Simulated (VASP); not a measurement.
# PbF2 (Fm-3m) in VASP: single point with PBE

Aim: the single point of PbF2 with PBE.

All numbers are computed with VASP 6.6.1; they aren't measurements. Logs are shortened: lines on timing, memory, paths and dates and some standing lists are left out, and cuts for length are marked.

### 1 The cell of the first run

The structure is cubic, space group Fm-3m (No. 225). Conventional cell: a = 5.892 Å, b = 5.892 Å, c = 5.892 Å, α = 90.00°, β = 90.00°, γ = 90.00°. Within 3.4 Å of Pb (site symmetry m-3m) lie 8 F at 2.55 Å. F (site symmetry -43m) has 4 Pb at 2.55 Å and 6 F at 2.95 Å within 3.4 Å.

### 2 Single point, PBE

The input, INCAR:

```
  PREC = Accurate
  ENCUT = 700
  EDIFF = 1E-6
  ISMEAR = 0
  SIGMA = 0.01
  LREAL = False
  LASPH = True
  NELM = 120
  ALGO = Normal
  ISIF = 2
  LWAVE = False
  LCHARG = True
  GGA = PE
  LELF = True
  LVHAR = True
  NBANDS = 21
  ISYM = -1
  GGA_COMPAT = False
```

The input, KPOINTS:

```
explicit points
108
Reciprocal
  0.08333333   0.08333333   0.08333333 2
  0.08333333   0.08333333   0.25000000 2
  0.08333333   0.08333333   0.41666667 2
  0.08333333   0.08333333   0.58333333 2
  0.08333333   0.08333333   0.75000000 2
  0.08333333   0.08333333   0.91666667 2
  0.08333333   0.25000000   0.08333333 2
  0.08333333   0.25000000   0.25000000 2
  0.08333333   0.25000000   0.41666667 2
  0.08333333   0.25000000   0.58333333 2
  0.08333333   0.25000000   0.75000000 2
  0.08333333   0.25000000   0.91666667 2
  0.08333333   0.41666667   0.08333333 2
  0.08333333   0.41666667   0.25000000 2
  0.08333333   0.41666667   0.41666667 2
  0.08333333   0.41666667   0.58333333 2
  0.08333333   0.41666667   0.75000000 2
  0.08333333   0.41666667   0.91666667 2
  0.08333333   0.58333333   0.08333333 2
  0.08333333   0.58333333   0.25000000 2
  0.08333333   0.58333333   0.41666667 2
  0.08333333   0.58333333   0.58333333 2
  0.08333333   0.58333333   0.75000000 2
  0.08333333   0.58333333   0.91666667 2
  0.08333333   0.75000000   0.08333333 2
  0.08333333   0.75000000   0.25000000 2
  0.08333333   0.75000000   0.41666667 2
  0.08333333   0.75000000   0.58333333 2
  0.08333333   0.75000000   0.75000000 2
  0.08333333   0.75000000   0.91666667 2
  0.08333333   0.91666667   0.08333333 2
  0.08333333   0.91666667   0.25000000 2
  0.08333333   0.91666667   0.41666667 2
  0.08333333   0.91666667   0.58333333 2
  0.08333333   0.91666667   0.75000000 2
  0.08333333   0.91666667   0.91666667 2
  0.25000000   0.08333333   0.08333333 2
  0.25000000   0.08333333   0.25000000 2
  0.25000000   0.08333333   0.41666667 2
  0.25000000   0.08333333   0.58333333 2
  0.25000000   0.08333333   0.75000000 2
  0.25000000   0.08333333   0.91666667 2
  0.25000000   0.25000000   0.08333333 2
  0.25000000   0.25000000   0.25000000 2
  0.25000000   0.25000000   0.41666667 2
  0.25000000   0.25000000   0.58333333 2
  0.25000000   0.25000000   0.75000000 2
  0.25000000   0.25000000   0.91666667 2
  0.25000000   0.41666667   0.08333333 2
  0.25000000   0.41666667   0.25000000 2
  0.25000000   0.41666667   0.41666667 2
  0.25000000   0.41666667   0.58333333 2
  0.25000000   0.41666667   0.75000000 2
  0.25000000   0.41666667   0.91666667 2
  0.25000000   0.58333333   0.08333333 2
  0.25000000   0.58333333   0.25000000 2
  0.25000000   0.58333333   0.41666667 2
  0.25000000   0.58333333   0.58333333 2
  0.25000000   0.58333333   0.75000000 2
  0.25000000   0.58333333   0.91666667 2
  0.25000000   0.75000000   0.08333333 2
  0.25000000   0.75000000   0.25000000 2
  0.25000000   0.75000000   0.41666667 2
  0.25000000   0.75000000   0.58333333 2
  0.25000000   0.75000000   0.75000000 2
  0.25000000   0.75000000   0.91666667 2
  0.25000000   0.91666667   0.08333333 2
  0.25000000   0.91666667   0.25000000 2
  0.25000000   0.91666667   0.41666667 2
  0.25000000   0.91666667   0.58333333 2
  0.25000000   0.91666667   0.75000000 2
  0.25000000   0.91666667   0.91666667 2
  0.41666667   0.08333333   0.08333333 2
  0.41666667   0.08333333   0.25000000 2
  0.41666667   0.08333333   0.41666667 2
  0.41666667   0.08333333   0.58333333 2
  0.41666667   0.08333333   0.75000000 2
  0.41666667   0.08333333   0.91666667 2
  0.41666667   0.25000000   0.08333333 2
  0.41666667   0.25000000   0.25000000 2
  0.41666667   0.25000000   0.41666667 2
  0.41666667   0.25000000   0.58333333 2
  0.41666667   0.25000000   0.75000000 2
  0.41666667   0.25000000   0.91666667 2
  0.41666667   0.41666667   0.08333333 2
  0.41666667   0.41666667   0.25000000 2
  0.41666667   0.41666667   0.41666667 2
  0.41666667   0.41666667   0.58333333 2
  0.41666667   0.41666667   0.75000000 2
  0.41666667   0.41666667   0.91666667 2
  0.41666667   0.58333333   0.08333333 2
  0.41666667   0.58333333   0.25000000 2
  0.41666667   0.58333333   0.41666667 2
  0.41666667   0.58333333   0.58333333 2
  0.41666667   0.58333333   0.75000000 2
  0.41666667   0.58333333   0.91666667 2
  0.41666667   0.75000000   0.08333333 2
  0.41666667   0.75000000   0.25000000 2
  0.41666667   0.75000000   0.41666667 2
  0.41666667   0.75000000   0.58333333 2
  0.41666667   0.75000000   0.75000000 2
  0.41666667   0.75000000   0.91666667 2
  0.41666667   0.91666667   0.08333333 2
  0.41666667   0.91666667   0.25000000 2
  0.41666667   0.91666667   0.41666667 2
  0.41666667   0.91666667   0.58333333 2
  0.41666667   0.91666667   0.75000000 2
  0.41666667   0.91666667   0.91666667 2
```

The input, POSCAR:

```
PbF2
1.0
    0.0000000000      2.9458082816      2.9458082816
    2.9458082816      0.0000000000      2.9458082816
    2.9458082816      2.9458082816      0.0000000000
Pb F
1 2
Direct
    0.0000000000      0.0000000000      0.0000000000
    0.2500000000      0.2500000000      0.2500000000
    0.7500000000      0.7500000000      0.7500000000
```

Potentials or basis: VASP PAW PBE potentials, release 64 (Pb_d, F).

Run with:

```bash
$ cat potpaw_PBE.64/Pb_d/POTCAR potpaw_PBE.64/F/POTCAR > POTCAR
$ mpirun -np 1 vasp_std > vasp.out
```

OUTCAR:

```text
PREC = Accurate
   ENCUT = 700
   EDIFF = 1E-6
   ISMEAR = 0
   LREAL = False
   LASPH = True
   NELM = 120
   ISIF = 2
   GGA = PE
   ISYM = -1

 ion  position               nearest neighbor table
   1  0.000  0.000  0.000-   2 2.55   3 2.55   3 2.55   3 2.55   3 2.55   2 2.55   2 2.55   2 2.55

   2  0.250  0.250  0.250-   1 2.55   1 2.55   1 2.55   1 2.55
   3  0.750  0.750  0.750-   1 2.55   1 2.55   1 2.55   1 2.55

IMPORTANT INFORMATION: All symmetrisations will be switched off!
NOSYMM: (Re-)initialisation of all symmetry stuff for point group C_1.

----------------------------------------------------------------------------------------

                                     Primitive cell

  volume of cell :      51.1262

  direct lattice vectors                    reciprocal lattice vectors
     0.000000000  2.945808282  2.945808282    -0.169732702  0.169732702  0.169732702
     2.945808282  0.000000000  2.945808282     0.169732702 -0.169732702  0.169732702
     2.945808282  2.945808282  0.000000000     0.169732702  0.169732702 -0.169732702

  length of vectors
     4.166002024  4.166002024  4.166002024     0.293985664  0.293985664  0.293985664

  position of ions in fractional coordinates (direct lattice)
     0.000000000  0.000000000  0.000000000
     0.250000000  0.250000000  0.250000000
     0.750000000  0.750000000  0.750000000

  ion indices of the primitive-cell ions
   primitive index   ion index
                 1           1
                 2           2
                 3           3

----------------------------------------------------------------------------------------

 KPOINTS: explicit points

Read explicit list of k-points.

 Found    108 k-points:

 Following reciprocal coordinates:
            Coordinates               Weight
  0.083333  0.083333  0.083333      0.009259
  0.083333  0.083333  0.250000      0.009259
  0.083333  0.083333  0.416667      0.009259
  0.083333  0.083333  0.583333      0.009259
  0.083333  0.083333  0.750000      0.009259
  0.083333  0.083333  0.916667      0.009259
[... 16 lines left out ...]
  0.083333  0.583333  0.750000      0.009259
  0.083333  0.583333  0.916667      0.009259
 [... further k-points ...]
   k-points           NKPTS =    108   k-points in BZ     NKDIM =    108   number of bands    NBANDS=     21
   number of dos      NEDOS =    301   number of ions     NIONS =      3
   total plane-waves  NPLWV =  46656
   dimension x,y,z NGX =    36 NGY =   36 NGZ =   36
   dimension x,y,z NGXF=    72 NGYF=   72 NGZF=   72
   ions per type =               1   2
   NGX,Y,Z   is equivalent  to a cutoff of  14.37, 14.37, 14.37 a.u.
   NGXF,Y,Z  is equivalent  to a cutoff of  28.73, 28.73, 28.73 a.u.
 SYSTEM =  unknown system
   PREC   = accura    normal or accurate (medium, high low for compatibility)
   ISTART =      0    job   : 0-new  1-cont  2-samecut
   ICHARG =      2    charge: 1-file 2-atom 10-const
   ISPIN  =      1    spin polarized calculation?
   LNONCOLLINEAR =      F non collinear calculations
   LSORBIT =      F    spin-orbit coupling
   LASPH  =      T    aspherical Exc in radial PAW
   ENCUT  =  700.0 eV  51.45 Ry    7.17 a.u.   8.99  8.99  8.99*2*pi/ulx,y,z
   NELM   =    120;   NELMIN=  2; NELMDL= -5     # of ELM steps
   EDIFF  = 0.1E-05   stopping-criterion for ELM
   LREAL  =      F    real-space projection
   EDIFFG = 0.1E-04   stopping-criterion for IOM
   NSW    =      0    number of steps for IOM
   IBRION =     -1    ionic relax: 0-MD 1-quasi-New 2-CG
   NFREE  =      0    steps in history (QN), initial steepest desc. (CG)
   ISIF   =      2    stress and relaxation
   ISYM   =     -1    0-nonsym 1-usesym 2-fastsym
   POTIM  = 0.5000    time-step for ionic-motion
   TEBEG  =    0.0;   TEEND  =   0.0 temperature during run
   PSTRESS=    0.0 pullay stress
   NELECT =      28.0000    total number of electrons
   NUPDOWN=      -1.0000    fix difference up-down
   EMIN   =  10.00;   EMAX   =-10.00  energy-range for DOS
   EFERMI =   0.00;   METHOD = LEGACY
   ISMEAR =     0;   SIGMA  =   0.01  broadening in eV -4-tet -1-fermi 0-gaus
   EFERMI_NEDOS =   21; number of points for ismear=-14 and -15
   IALGO  =     38    algorithm
   IMIX   =      4    mixing-type and parameters
     AMIX     =   0.40;   BMIX     =  1.00
     AMIX_MAG =   1.60;   BMIX_MAG =  1.00
  volume/ion in A,a.u.               =      17.04       115.01
  Fermi-wavevector in a.u.,A,eV,Ry     =   1.339408  2.531115 24.409055  1.794015
  Thomas-Fermi vector in A             =   2.467803
   LORBIT       =      0    0 simple, 1 ext, 2 COOP (PROOUT), +10 PAW based schemes
   GGA     = PE    functional components
   LHFCALC =     F    Hartree Fock is set to
   AEXX    =    0.0000 exact exchange contribution
   IVDW    =     0    specifies the selected vdW correction
   LEPSILON=     F    determine dielectric tensor
   LRPA    =     F    only Hartree local field effects (RPA)
 non-spin polarized calculation
 Gauss-broadening in eV      SIGMA  =   0.01
  energy-cutoff  :      700.00
  volume of cell :       51.13
 maximum number of plane-waves:      2167
 NGX is ok and might be reduce to    36

 number of electron      28.0000010 magnetization

 Free energy of the ion-electron system (eV)
  ---------------------------------------------------
  ext. energy  EPLUGINS =         0.00000000
  ---------------------------------------------------
  free energy    TOTEN  =       -14.32153393 eV

  energy without entropy =      -14.32153393  energy(sigma->0) =      -14.32153393

 E-fermi :   2.1814     XC(G=0):  -9.4966

 val. band max:        2.0950188082   @ k =   0.4167   0.2500   0.7500
 cond. band min:       6.6545753591   @ k =   0.0833   0.5833   0.5833
 fundamental gap:      4.5595565510
 Fermi energy:         2.1814227176

 k-point     1 :       0.0833    0.0833    0.0833
  band No.  band energies     occupation
      1     -19.1205      2.00000
      2     -18.4959      2.00000
      3     -12.3436      2.00000
      4     -12.3436      2.00000
      5     -12.3309      2.00000
      6     -12.2822      2.00000
[... 13 lines left out ...]
     20      17.0810      0.00000
     21      19.4524      0.00000

 k-point     2 :       0.0833    0.0833    0.2500
  band No.  band energies     occupation
      1     -19.0511      2.00000
      2     -18.5583      2.00000
      3     -12.3313      2.00000
      4     -12.3259      2.00000
      5     -12.2851      2.00000
      6     -12.2753      2.00000
[... 13 lines left out ...]
     20      16.6843      0.00000
     21      18.8646      0.00000

 k-point     3 :       0.0833    0.0833    0.4167
  band No.  band energies     occupation
      1     -18.9189      2.00000
      2     -18.6756      2.00000
      3     -12.3227      2.00000
      4     -12.3205      2.00000
      5     -12.2691      2.00000
      6     -12.2559      2.00000
[... 13 lines left out ...]
     20      16.5897      0.00000
     21      17.5571      0.00000

 k-point     4 :       0.0833    0.0833    0.5833
  band No.  band energies     occupation
      1     -18.8365      2.00000
      2     -18.7517      2.00000
      3     -12.3232      2.00000
      4     -12.3220      2.00000
      5     -12.2535      2.00000
      6     -12.2526      2.00000
[... 13 lines left out ...]
     20      16.7851      0.00000
     21      16.8720      0.00000

 k-point     5 :       0.0833    0.0833    0.7500
  band No.  band energies     occupation
      1     -18.9658      2.00000
      2     -18.6337      2.00000
      3     -12.3219      2.00000
      4     -12.3215      2.00000
      5     -12.2755      2.00000
      6     -12.2645      2.00000
[... 13 lines left out ...]
     20      16.5082      0.00000
     21      17.7403      0.00000
[... 382 lines left out ...]
     20      17.7903      0.00000
     21      18.9143      0.00000

 k-point    22 :       0.0833    0.5833    0.5833
  band No.  band energies     occupation
      1     -18.8418      2.00000
      2     -18.7286      2.00000
      3     -12.3195      2.00000
      4     -12.2594      2.00000
      5     -12.2532      2.00000
      6     -12.2471      2.00000
[... 13 lines left out ...]
     20      18.6787      0.00000
     21      19.1924      0.00000

 k-point    23 :       0.0833    0.5833    0.7500
  band No.  band energies     occupation
      1     -18.8627      2.00000
      2     -18.7159      2.00000
      3     -12.3102      2.00000
      4     -12.2781      2.00000
      5     -12.2617      2.00000
      6     -12.2392      2.00000
[... 13 lines left out ...]
     20      17.5395      0.00000
     21      19.2055      0.00000

 k-point    24 :       0.0833    0.5833    0.9167
  band No.  band energies     occupation
      1     -18.8642      2.00000
      2     -18.7231      2.00000
      3     -12.3139      2.00000
      4     -12.3126      2.00000
      5     -12.2622      2.00000
      6     -12.2458      2.00000
[... 13 lines left out ...]
     20      17.3027      0.00000
     21      17.9595      0.00000

 [... further k-points ...]

------------------------ aborting loop because EDIFF is reached ----------------------------------------

  FORCE on cell =-STRESS in cart. coord.  units (eV):
  Direction    XX          YY          ZZ          XY          YZ          ZX
  --------------------------------------------------------------------------------------
  -------------------------------------------------------------------------------------
  Total        1.2420323      1.2420365      1.2420367      0.0001429      0.0001406      0.0001441
  in kB       38.9224391     38.9225694     38.9225771      0.0044774      0.0044049      0.0045169
  external PRESSURE =      38.9225285 kB  Pullay stress =       0.0000000 kB

 VOLUME and BASIS-vectors are now :
 -----------------------------------------------------------------------------
  energy-cutoff  :      700.00
  volume of cell :       51.13
      direct lattice vectors                 reciprocal lattice vectors
     0.000000000  2.945808282  2.945808282    -0.169732702  0.169732702  0.169732702
     2.945808282  0.000000000  2.945808282     0.169732702 -0.169732702  0.169732702
     2.945808282  2.945808282  0.000000000     0.169732702  0.169732702 -0.169732702

 POSITION                                       TOTAL-FORCE (eV/Angst)
 -----------------------------------------------------------------------------------
      0.00000      0.00000      0.00000         0.000001     -0.000000      0.000006
      1.47290      1.47290      1.47290         0.000009      0.000006      0.000003
      4.41871      4.41871      4.41871        -0.000010     -0.000006     -0.000009
 -----------------------------------------------------------------------------------
    total drift:                               -0.000002      0.000011     -0.000005

  FREE ENERGIE OF THE ION-ELECTRON SYSTEM (eV)
  ---------------------------------------------------
  free  energy   TOTEN  =       -14.3215339265 eV

  energy  without entropy=      -14.3215339265  energy(sigma->0) =      -14.32153393
```

Run time: 2.2 min. Hardware: 1 thread of AMD EPYC 7R13, shared host; peak memory 0.31 GiB.

What came out:

| Property | Result |
| --- | --- |
| Free energy | -14.3215 eV |
| Pressure | 3.9 GPa |
| Band gap on the k mesh | 4.56 eV (least direct gap 4.70 eV) |

Levels at points of the mesh, in eV from the valence-band top:
```tsv
k point	band 10	band 11	band 12	band 13	band 14	band 15	band 16	band 17	band 18	band 19
(0.08, 0.08, 0.08)	-2.59	-2.59	-2.09	-2.09	-1.86	6.53	6.87	6.87	11.17	14.99
```

Caveat: the cell stands under pressure; spin-orbit coupling is left out, which moves the levels of the heavy elements; a shifted mesh leaves out Γ, where band edges can lie. A hybrid or GW would open this gap; PBE tends to underestimate it.
